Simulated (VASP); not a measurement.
Set up this calculation in VASP 6.6.1, as the native input.

```yaml
Task: single point
Functional: PBE
Potentials_or_basis: VASP PAW PBE potentials, release 64 (Cd, S)
Cutoff: 500 eV
k_mesh: 3 × 3 × 3
Occupations: gaussian, width 0.2 eV
Spin: no spin polarisation
Dipole_correction: no
Further_INCAR_settings: ALGO = Normal; EDIFF = 1e-06; NBANDS = 43
```

The structure of Cd3S5 lies in POSCAR:

```
Cd3S5
1.0
    5.4721849974      0.0000000000      0.0000000000
    0.0000000000      5.4721849974      0.0000000000
    0.0000000000      0.0000000000      5.4721849974
Cd S
3 5
Direct
    0.5000000000      0.0000000000      0.0000000000
    0.0000000000      0.5000000000      0.0000000000
    0.0000000000      0.0000000000      0.5000000000
    0.0000000000      0.5000000000      0.5000000000
    0.5000000000      0.0000000000      0.5000000000
    0.5000000000      0.5000000000      0.0000000000
    0.0000000000      0.0000000000      0.0000000000
    0.5000000000      0.5000000000      0.5000000000
```

The cell was generated, and may not be a known phase.

One way to write it, as run:

INCAR

```
SYSTEM = Cd3S5
  PREC = Accurate
  ENCUT = 500
  EDIFF = 1E-6
  ISMEAR = 0
  SIGMA = 0.2
  LREAL = .FALSE.
  LASPH = .TRUE.
  NELM = 120
  ALGO = Normal
  ISIF = 2
  LWAVE = .FALSE.
  LCHARG = .FALSE.
  GGA = PE
  NBANDS = 43
  GGA_COMPAT = .FALSE.
```

KPOINTS

```
Automatic mesh
0
G
  3 3 3
  0 0 0
```

Potentials or basis: VASP PAW PBE potentials, release 64 (Cd, S).

Command:

```bash
$ cat potpaw_PBE.64/Cd/POTCAR potpaw_PBE.64/S/POTCAR > POTCAR
$ mpirun -np 1 vasp_std > vasp.out
```

It gave:

| Quantity | Value |
| --- | --- |
| Pressure | -0.5 GPa |
| Band gap on the k mesh | zero (bands 33 and 34 overlap by 0.30 eV) |

Caveat: the k points lie up to 0.38 Å⁻¹ apart; semilocal functionals underestimate gaps, and a narrow one can read as zero.

It used 28 s of CPU time on 1 thread of Intel Xeon 8481C, on a shared host.
